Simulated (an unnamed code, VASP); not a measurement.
One calculation of BP, two programs

```
B P
1.0
    -0.01823    2.26451    2.26451
     2.26451   -0.01823    2.26451
     2.26451    2.26451   -0.01823
B P
1 1
Direct
  0.99965 0.99965 0.99965
  0.25035 0.25035 0.25035
```

Change from the starting cell: strained cell.

Alike in both runs: functional PBEsol; k mesh 9 × 9 × 9; occupations gaussian, width 0.02 eV; no spin polarisation.

The unnamed code relaxed the structure, and its values are those at the end. VASP's run is a single point on that final structure, the one shown.

|  | VASP | unnamed code |
| --- | --- | --- |
| version | VASP 6.6.1 | unnamed code |
| potentials or method | VASP PAW PBE potentials, release 64 (B, P) | scalar-relativistic, plane waves, PAW |
| plane-wave cutoff (eV) | 500 | 600 |
| valence electrons in the cell | 8 | 8 |

```tsv
	VASP	unnamed code	unnamed code less VASP
gap on the k mesh at the Fermi level (eV)	1.08	1.08	+0.004
least direct gap on the mesh (eV)	3.22	3.22	+0.006
pressure (GPa)	-2.8	-2.9	-0.12
```

VASP's potentials were made for PBE, not for PBEsol, and the unnamed code warns of the same on its side. The functional is the same, so the differences come from potentials, cutoffs and numerics. The unnamed code's warnings: stress scf threshold loose.

Run times:

|  | unnamed code | VASP |
| --- | --- | --- |
| wall time | 1.4 s | not given |
| run on | 4 threads | 1 core |
| processor | AMD EPYC 7R13 (Zen 3) | Intel Xeon 8259CL |
| launch command | `dft run input.yaml --threads 4 --pin off --max-ram 10240MiB --backend cpu --events-out ev --progress --plain --runs-dir out` | `mpirun -np 1 vasp_std > vasp.out` |

Each run was timed once on a host shared with other jobs, which can slow it. The unnamed code's time covers its whole relaxation, of 2 steps. The unnamed code was a development build.
